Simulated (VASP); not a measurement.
Set up this calculation in VASP 6.6.1, as the native input.

```
Task                   : single point
Functional             : PBE
Dispersion             : D3(BJ)
Potentials or basis    : VASP PAW PBE potentials, release 64 (Pt, Te)
Cutoff                 : 400 eV
k mesh                 : 9 × 9 × 1
Occupations            : gaussian, width 0.02 eV
Spin                   : no spin polarisation
Dipole correction      : yes
Further INCAR settings : ALGO = Normal; EDIFF = 1e-06; NBANDS = 18; NELMDL = -8
```

The structure of Te2Pt lies in POSCAR:

```
Te2Pt
1.0
    4.2120000000      0.0000000000      0.0000000000
   -2.1060000000      3.6476990007      0.0000000000
    0.0000000000      0.0000000000     32.0000000000
Pt Te
1 2
Direct
    0.0000000000      0.0000000000      0.5000000000
    0.3333333333      0.6666666667      0.5417187500
    0.6666666667      0.3333333333      0.4582812500
```

The input as run:

INCAR

```
PREC = Accurate
ENCUT = 400
EDIFF = 1E-6
ISMEAR = 0
SIGMA = 0.02
LREAL = F
LASPH = T
NELM = 120
ALGO = Normal
ISIF = 2
LWAVE = F
LCHARG = F
LDIPOL = T
IDIPOL = 3
DIPOL = 0.5 0.5 0.500
GGA = PE
IVDW = 12
NBANDS = 18
GGA_COMPAT = F
NELMDL = -8
```

KPOINTS

```
regular mesh
0
Gamma
  9 9 1
```

Potentials or basis: VASP PAW PBE potentials, release 64 (Pt, Te).

Launch:

```console
$ cat potpaw_PBE.64/Pt/POTCAR potpaw_PBE.64/Te/POTCAR > POTCAR
$ mpirun -np 1 vasp_std > vasp.out
```

It gave:

The largest force is 0.425 eV/Å, the band gap on the k mesh is 0.63 eV (least direct gap 0.66 eV) and the dispersion energy per atom is -0.309 eV.

Caveat: spin-orbit coupling is left out, which moves the levels of the heavy elements.

It took 2.6 min on 1 thread of Intel Xeon 8481C (shared host), peak memory 0.42 GiB.
